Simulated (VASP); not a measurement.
# ZrB2 (P6/mmm) in VASP: notebook

ZrB2 is run at these levels: PBE; tasks: single point.

Program: VASP 6.6.1. These are calculated values, not measurements. Logs are shortened: lines on timing, memory, paths and dates and some standing lists are left out, and cuts for length are marked.

**1. The cell of the first run**

It takes space group P6/mmm (No. 191, hexagonal). Conventional cell: a = 3.170 Å, b = 3.170 Å, c = 3.498 Å, α = 90.00°, β = 90.00°, γ = 120.00°. Zr (site symmetry 6/mmm) has 12 B at 2.53 Å and 6 Zr at 3.17 Å within 3.3 Å. B (site symmetry -6m2) has 3 B at 1.83 Å within 2.4 Å.

**2. Single point, PBE**

INCAR

```
  PREC = Accurate
  ENCUT = 500
  EDIFF = 1E-6
  ISMEAR = 1
  SIGMA = 0.1
  LREAL = False
  LASPH = True
  NELM = 120
  ALGO = Normal
  ISIF = 2
  LWAVE = False
  LCHARG = True
  GGA = PE
  LELF = True
  LVHAR = True
  NBANDS = 16
  GGA_COMPAT = False
```

KPOINTS

```
regular mesh
0
Gamma
  13 13 10
```

POSCAR

```
ZrB2
1.0
    3.1700000000      0.0000000000      0.0000000000
   -1.5850000000      2.7453010000      0.0000000000
    0.0000000000      0.0000000000      3.4976700000
Zr B
1 2
Direct
    0.0000000000      0.0000000000      0.0000000000
    0.3333333333      0.6666666667      0.5000000000
    0.6666666667      0.3333333333      0.5000000000
```

Potentials or basis: VASP PAW PBE potentials, release 64 (Zr_sv, B).

Started as:

```console
cat potpaw_PBE.64/Zr_sv/POTCAR potpaw_PBE.64/B/POTCAR > POTCAR
mpirun -np 1 vasp_std > vasp.out
```

OUTCAR:

```text
PREC = Accurate
   ENCUT = 500
   EDIFF = 1E-6
   ISMEAR = 1
   LREAL = False
   LASPH = True
   NELM = 120
   ISIF = 2
   GGA = PE

 ion  position               nearest neighbor table
   1  0.000  0.000  0.000-   2 2.53   3 2.53   2 2.53   3 2.53   3 2.53   3 2.53   2 2.53   2 2.53
                             3 2.53   3 2.53   2 2.53   2 2.53
   2  0.333  0.667  0.500-   3 1.83   3 1.83   3 1.83   1 2.53   1 2.53   1 2.53   1 2.53   1 2.53
                             1 2.53
   3  0.667  0.333  0.500-   2 1.83   2 1.83   2 1.83   1 2.53   1 2.53   1 2.53   1 2.53   1 2.53
                             1 2.53

  LATTYP: Found a hexagonal cell.
 ALAT       =     3.1700000000
 C/A-ratio  =     1.1033659306

  Lattice vectors:

 A1 = (   3.1700000000,   0.0000000000,   0.0000000000)
 A2 = (  -1.5850000000,   2.7453010000,   0.0000000000)
 A3 = (   0.0000000000,   0.0000000000,   3.4976700000)

Analysis of symmetry for initial positions (statically):
=====================================================================
 Subroutine PRICEL returns:
 Original cell was already a primitive cell.

 Routine SETGRP: Setting up the symmetry group for a
 hexagonal supercell.

 Subroutine GETGRP returns: Found 24 space group operations
 (whereof 24 operations were pure point group operations)
 out of a pool of 24 trial point group operations.

The static configuration has the point symmetry D_6h.

Analysis of symmetry for dynamics (positions and initial velocities):
=====================================================================
 Subroutine PRICEL returns:
 Original cell was already a primitive cell.

 Routine SETGRP: Setting up the symmetry group for a
 hexagonal supercell.

 Subroutine GETGRP returns: Found 24 space group operations
 (whereof 24 operations were pure point group operations)
 out of a pool of 24 trial point group operations.

The dynamic configuration has the point symmetry D_6h.

 Subroutine INISYM returns: Found 24 space group operations
 (whereof 24 operations are pure point group operations),
 and found     1 'primitive' translations

----------------------------------------------------------------------------------------

                                     Primitive cell

  volume of cell :      30.4388

  direct lattice vectors                    reciprocal lattice vectors
     3.170000000  0.000000000  0.000000000     0.315457413  0.182129391  0.000000000
    -1.585000000  2.745301000  0.000000000     0.000000000  0.364258783  0.000000000
     0.000000000  0.000000000  3.497670000     0.000000000  0.000000000  0.285904617

  length of vectors
     3.170000000  3.170000407  3.497670000     0.364258829  0.364258783  0.285904617

  position of ions in fractional coordinates (direct lattice)
     0.000000000  0.000000000  0.000000000
     0.333333333  0.666666667  0.500000000
     0.666666667  0.333333333  0.500000000

  ion indices of the primitive-cell ions
   primitive index   ion index
                 1           1
                 2           2
                 3           3

----------------------------------------------------------------------------------------

 KPOINTS: regular mesh

Automatic generation of k-mesh.
 Grid dimensions read from file:
 generate k-points for:   13   13   10

 Generating k-lattice:

  Cartesian coordinates                     Fractional coordinates (reciprocal lattice)
     0.024265955  0.014009953  0.000000000     0.076923077 -0.000000000  0.000000000
     0.000000000  0.028019906  0.000000000     0.000000000  0.076923077  0.000000000
     0.000000000  0.000000000  0.028590462     0.000000000  0.000000000  0.100000000

  Length of vectors
     0.028019910  0.028019906  0.028590462

  Shift w.r.t. Gamma in fractional coordinates (k-lattice)
     0.000000000  0.000000000  0.000000000

 Subroutine IBZKPT returns following result:
 ===========================================

 Found    126 irreducible k-points:

 Following reciprocal coordinates:
            Coordinates               Weight
  0.000000  0.000000  0.000000      1.000000
  0.076923 -0.000000  0.000000      6.000000
  0.153846 -0.000000  0.000000      6.000000
  0.230769 -0.000000  0.000000      6.000000
  0.307692 -0.000000  0.000000      6.000000
  0.384615 -0.000000  0.000000      6.000000
[... 16 lines left out ...]
  0.076923 -0.000000  0.100000     12.000000
  0.153846 -0.000000  0.100000     12.000000
 [... further k-points ...]
   k-points           NKPTS =    126   k-points in BZ     NKDIM =    126   number of bands    NBANDS=     16
   number of dos      NEDOS =    301   number of ions     NIONS =      3
   total plane-waves  NPLWV =  16128
   dimension x,y,z NGX =    24 NGY =   24 NGZ =   28
   dimension x,y,z NGXF=    48 NGYF=   48 NGZF=   56
   ions per type =               1   2
   NGX,Y,Z   is equivalent  to a cutoff of  12.59, 12.59, 13.31 a.u.
   NGXF,Y,Z  is equivalent  to a cutoff of  25.17, 25.17, 26.62 a.u.
 SYSTEM =  unknown system
   PREC   = accura    normal or accurate (medium, high low for compatibility)
   ISTART =      0    job   : 0-new  1-cont  2-samecut
   ICHARG =      2    charge: 1-file 2-atom 10-const
   ISPIN  =      1    spin polarized calculation?
   LNONCOLLINEAR =      F non collinear calculations
   LSORBIT =      F    spin-orbit coupling
   LASPH  =      T    aspherical Exc in radial PAW
   ENCUT  =  500.0 eV  36.75 Ry    6.06 a.u.   5.78  5.78  6.38*2*pi/ulx,y,z
   NELM   =    120;   NELMIN=  2; NELMDL= -5     # of ELM steps
   EDIFF  = 0.1E-05   stopping-criterion for ELM
   LREAL  =      F    real-space projection
[... 7 lines left out ...]
   TEBEG  =    0.0;   TEEND  =   0.0 temperature during run
   PSTRESS=    0.0 pullay stress
   NELECT =      18.0000    total number of electrons
   NUPDOWN=      -1.0000    fix difference up-down
   EMIN   =  10.00;   EMAX   =-10.00  energy-range for DOS
   EFERMI =   0.00;   METHOD = LEGACY
   ISMEAR =     1;   SIGMA  =   0.10  broadening in eV -4-tet -1-fermi 0-gaus
   EFERMI_NEDOS =   21; number of points for ismear=-14 and -15
   IALGO  =     38    algorithm
   IMIX   =      4    mixing-type and parameters
     AMIX     =   0.40;   BMIX     =  1.00
     AMIX_MAG =   1.60;   BMIX_MAG =  1.00
  volume/ion in A,a.u.               =      10.15        68.47
  Fermi-wavevector in a.u.,A,eV,Ry     =   1.374115  2.596700 25.690400  1.888191
  Thomas-Fermi vector in A             =   2.499570
   LORBIT       =      0    0 simple, 1 ext, 2 COOP (PROOUT), +10 PAW based schemes
   GGA     = PE    functional components
   LHFCALC =     F    Hartree Fock is set to
   AEXX    =    0.0000 exact exchange contribution
   IVDW    =     0    specifies the selected vdW correction
   LEPSILON=     F    determine dielectric tensor
   LRPA    =     F    only Hartree local field effects (RPA)
 non-spin polarized calculation
 Methfessel and Paxton  Order N= 1 SIGMA  =   0.10
  energy-cutoff  :      500.00
  volume of cell :       30.44
 maximum number of plane-waves:       783
 NGX is ok and might be reduce to    24

 number of electron      18.0000000 magnetization

 Free energy of the ion-electron system (eV)
  ---------------------------------------------------
  ext. energy  EPLUGINS =         0.00000000
  ---------------------------------------------------
  free energy    TOTEN  =       -24.97003770 eV

  energy without entropy =      -24.96975487  energy(sigma->0) =      -24.96994342

 E-fermi :  10.7805     XC(G=0): -12.4922

 val. band max:       10.7700963723   @ k =   0.3077   0.1538   0.0000
 cond. band min:      10.7920545956   @ k =   0.0769   0.0769   0.3000
 fundamental gap:      0.0219582232
 Fermi energy:        10.7805070149

 k-point     1 :       0.0000    0.0000    0.0000
  band No.  band energies     occupation
      1     -37.9446      2.00000
      2     -16.1285      2.00000
      3     -15.5852      2.00000
      4     -15.5852      2.00000
      5      -2.1244      2.00000
      6       7.9193      2.00000
[... 8 lines left out ...]
     15      15.7530      0.00000
     16      15.7530      0.00000

 k-point     2 :       0.0769   -0.0000    0.0000
  band No.  band energies     occupation
      1     -37.9380      2.00000
      2     -16.1187      2.00000
      3     -15.6436      2.00000
      4     -15.5978      2.00000
      5      -2.0047      2.00000
      6       7.5714      2.00000
[... 8 lines left out ...]
     15      16.3155      0.00000
     16      16.6034      0.00000

 k-point     3 :       0.1538   -0.0000    0.0000
  band No.  band energies     occupation
      1     -37.9195      2.00000
      2     -16.0912      2.00000
      3     -15.8026      2.00000
      4     -15.6326      2.00000
      5      -1.6577      2.00000
      6       6.7254      2.00000
[... 8 lines left out ...]
     15      17.2164      0.00000
     16      17.4863      0.00000

 k-point     4 :       0.2308   -0.0000    0.0000
  band No.  band energies     occupation
      1     -37.8934      2.00000
      2     -16.0521      2.00000
      3     -16.0197      2.00000
      4     -15.6813      2.00000
      5      -1.1142      2.00000
      6       5.6744      2.00000
[... 8 lines left out ...]
     15      17.6450      0.00000
     16      18.8983      0.00000

 k-point     5 :       0.3077   -0.0000    0.0000
  band No.  band energies     occupation
      1     -37.8655      2.00000
      2     -16.2420      2.00000
      3     -16.0103      2.00000
      4     -15.7323      2.00000
      5      -0.4108      2.00000
      6       4.5712      2.00000
[... 8 lines left out ...]
     15      18.6070      0.00000
     16      20.7029      0.00000

 k-point     6 :       0.3846   -0.0000    0.0000
  band No.  band energies     occupation
      1     -37.8423      2.00000
      2     -16.4204      2.00000
      3     -15.9753      2.00000
      4     -15.7742      2.00000
      5       0.4169      2.00000
      6       3.4775      2.00000
[... 8 lines left out ...]
     15      19.7708      0.00000
     16      19.9739      0.00000

 k-point     7 :       0.4615   -0.0000    0.0000
  band No.  band energies     occupation
      1     -37.8290      2.00000
      2     -16.5191      2.00000
      3     -15.9554      2.00000
      4     -15.7977      2.00000
      5       1.3171      2.00000
      6       2.4452      2.00000
[... 8 lines left out ...]
     15      18.7049      0.00000
     16      20.6276      0.00000

 k-point     8 :       0.0769    0.0769    0.0000
  band No.  band energies     occupation
      1     -37.9254      2.00000
      2     -16.1000      2.00000
      3     -15.7497      2.00000
      4     -15.6242      2.00000
      5      -1.7713      2.00000
      6       7.0122      2.00000
[... 8 lines left out ...]
     15      16.9004      0.00000
     16      17.4705      0.00000

 k-point     9 :       0.1538    0.0769    0.0000
  band No.  band energies     occupation
      1     -37.9032      2.00000
      2     -16.0667      2.00000
      3     -15.9308      2.00000
      4     -15.6728      2.00000
      5      -1.3258      2.00000
      6       6.1361      2.00000
[... 8 lines left out ...]
     15      17.2627      0.00000
     16      18.0754      0.00000
[... 172 lines left out ...]
 k-point    19 :       0.3077    0.2308    0.0000
  band No.  band energies     occupation
      1     -37.8213      2.00000
      2     -16.3767      2.00000
      3     -16.0333      2.00000
      4     -15.9439      2.00000
      5       1.5106      2.00000
      6       3.3520      2.00000
[... 8 lines left out ...]
     15      19.8414      0.00000
     16      20.9184      0.00000

 k-point    20 :       0.3846    0.2308    0.0000
  band No.  band energies     occupation
      1     -37.8162      2.00000
      2     -16.3866      2.00000
      3     -16.0726      2.00000
      4     -15.9363      2.00000
      5       2.4386      2.00000
      6       2.4579      2.00000
[... 8 lines left out ...]
     15      20.5756      0.00000
     16      20.9475      0.00000

 k-point    21 :       0.3077    0.3077    0.0000
  band No.  band energies     occupation
      1     -37.8138      2.00000
      2     -16.3137      2.00000
      3     -16.1719      2.00000
      4     -15.9327      2.00000
      5       2.3826      2.00000
      6       3.0772      2.00000
[... 8 lines left out ...]
     15      21.8530      0.00000
     16      21.8886      0.00000

 k-point    22 :       0.0000    0.0000    0.1000
  band No.  band energies     occupation
      1     -37.9425      2.00000
      2     -16.1682      2.00000
      3     -15.5824      2.00000
      4     -15.5824      2.00000
      5      -1.9717      2.00000
      6       7.1301      2.00000
[... 8 lines left out ...]
     15      16.7439      0.00000
     16      16.7439      0.00000

 k-point    23 :       0.0769   -0.0000    0.1000
  band No.  band energies     occupation
      1     -37.9359      2.00000
      2     -16.1579      2.00000
      3     -15.6405      2.00000
      4     -15.5950      2.00000
      5      -1.8563      2.00000
      6       7.1698      2.00000
[... 8 lines left out ...]
     15      16.7315      0.00000
     16      17.0946      0.00000

 k-point    24 :       0.1538   -0.0000    0.1000
  band No.  band energies     occupation
      1     -37.9175      2.00000
      2     -16.1294      2.00000
      3     -15.7986      2.00000
      4     -15.6296      2.00000
      5      -1.5225      2.00000
      6       6.7307      2.00000
[... 8 lines left out ...]
     15      17.1772      0.00000
     16      18.0868      0.00000

 [... further k-points ...]

------------------------ aborting loop because EDIFF is reached ----------------------------------------

  FORCE on cell =-STRESS in cart. coord.  units (eV):
  Direction    XX          YY          ZZ          XY          YZ          ZX
  --------------------------------------------------------------------------------------
  -------------------------------------------------------------------------------------
  Total        0.3567944      0.3567945      1.1671554      0.0000000      0.0000000      0.0000000
  in kB       18.7802123     18.7802188     61.4343404      0.0000000      0.0000000      0.0000000
  external PRESSURE =      32.9982572 kB  Pullay stress =       0.0000000 kB

 VOLUME and BASIS-vectors are now :
 -----------------------------------------------------------------------------
  energy-cutoff  :      500.00
  volume of cell :       30.44
      direct lattice vectors                 reciprocal lattice vectors
     3.170000000  0.000000000  0.000000000     0.315457413  0.182129391  0.000000000
    -1.585000000  2.745301000  0.000000000     0.000000000  0.364258783  0.000000000
     0.000000000  0.000000000  3.497670000     0.000000000  0.000000000  0.285904617

 POSITION                                       TOTAL-FORCE (eV/Angst)
 -----------------------------------------------------------------------------------
      0.00000      0.00000      0.00000         0.000000      0.000000      0.000000
     -0.00000      1.83020      1.74883         0.000000     -0.000000      0.000000
      1.58500      0.91510      1.74883        -0.000000      0.000000      0.000000
 -----------------------------------------------------------------------------------
    total drift:                               -0.000000      0.000000     -0.000000

  FREE ENERGIE OF THE ION-ELECTRON SYSTEM (eV)
  ---------------------------------------------------
  free  energy   TOTEN  =       -24.9700377025 eV

  energy  without entropy=      -24.9697548674  energy(sigma->0) =      -24.96994342
```

Run time: 33 s. Hardware: 1 thread of Intel Xeon 8481C, shared host; peak memory 0.18 GiB.

What came out:

* Free energy: -24.9700 eV
* Pressure: 3.3 GPa
* Band gap on the k mesh: zero (bands 9 and 10 overlap by 0.96 eV)

Stress tensor (GPa, compression positive):
```
1.88 0.00 0.00
0.00 1.88 0.00
0.00 0.00 6.14
```

Levels at points of the mesh, in eV from the Fermi level:
```
           k point  band 5  band 6  band 7  band 8  band 9  band 10  band 11  band 12  band 13  band 14
(0.00, 0.00, 0.00)  -12.90   -2.86   -2.86   -2.72   -2.40     3.30     3.30     4.17     4.17     4.64
(0.00, 0.00, 0.50)  -10.80   -7.12   -1.15   -1.15    0.10     0.10     0.64     0.64     1.88     4.82
```

Caveat: the cell stands under pressure.

**3. Single point, PBE**

This run uses another cell than the first one, of 10.18 Å³/atom.

INCAR

```
SYSTEM = ZrB2
ALGO     = Normal         ! electronic algorithm
EDIFF    = 1E-6           ! SCF threshold, eV
ENCUT    = 500            ! plane-wave cutoff, eV
GGA      = PE             ! functional
GGA_COMPAT= .FALSE.      
ISIF     = 2              ! what is computed and relaxed
ISMEAR   = 1              ! smearing method
LASPH    = .TRUE.         ! aspherical terms in the spheres
LCHARG   = .FALSE.        ! write CHGCAR
LREAL    = .FALSE.        ! projectors in reciprocal space
LWAVE    = .FALSE.        ! write WAVECAR
NBANDS   = 16             ! bands
NELM     = 120            ! most SCF steps
PREC     = Accurate       ! precision mode
SIGMA    = 0.1            ! smearing width, eV
```

KPOINTS

```
k-points
0
G
  13 13 10
  0 0 0
```

POSCAR: that of step 2 with these lines changed.

```diff
@@ -4,3 +4,3 @@
    -1.5850000000      2.7453010000      0.0000000000
-    0.0000000000      0.0000000000      3.4976700000
+    0.0000000000      0.0000000000      3.5094466667
 Zr B
```

Potentials or basis: VASP PAW PBE potentials, release 64 (Zr_sv, B).

Started as:

```console
cat potpaw_PBE.64/Zr_sv/POTCAR potpaw_PBE.64/B/POTCAR > POTCAR
mpirun -np 1 vasp_std > vasp.out
```

Wall time 28 s (1 thread of Intel Xeon 8481C, shared host); peak memory 0.18 GiB.

The run converged. Its results:

| Property | Result |
| --- | --- |
| Free energy | -24.9735 eV |
| Pressure | 2.5 GPa |
| Band gap on the k mesh | zero (bands 9 and 10 overlap by 0.94 eV) |

Stress tensor (GPa, compression positive):
```
1.44 0.00 0.00
0.00 1.44 0.00
0.00 0.00 4.61
```

Levels at points of the mesh, in eV from the Fermi level:
```csv
k point,band 6,band 7,band 8,band 9,band 10,band 11,band 12,band 13
"(0.00, 0.00, 0.00)",-2.83,-2.83,-2.72,-2.43,3.29,3.29,4.13,4.13
"(0.00, 0.00, 0.50)",-7.11,-1.13,-1.13,0.13,0.13,0.65,0.65,1.82
```

(Continued in part 2 of 2.)

The gap in the log of VASP goes by the Fermi energy; the results here count the filled bands.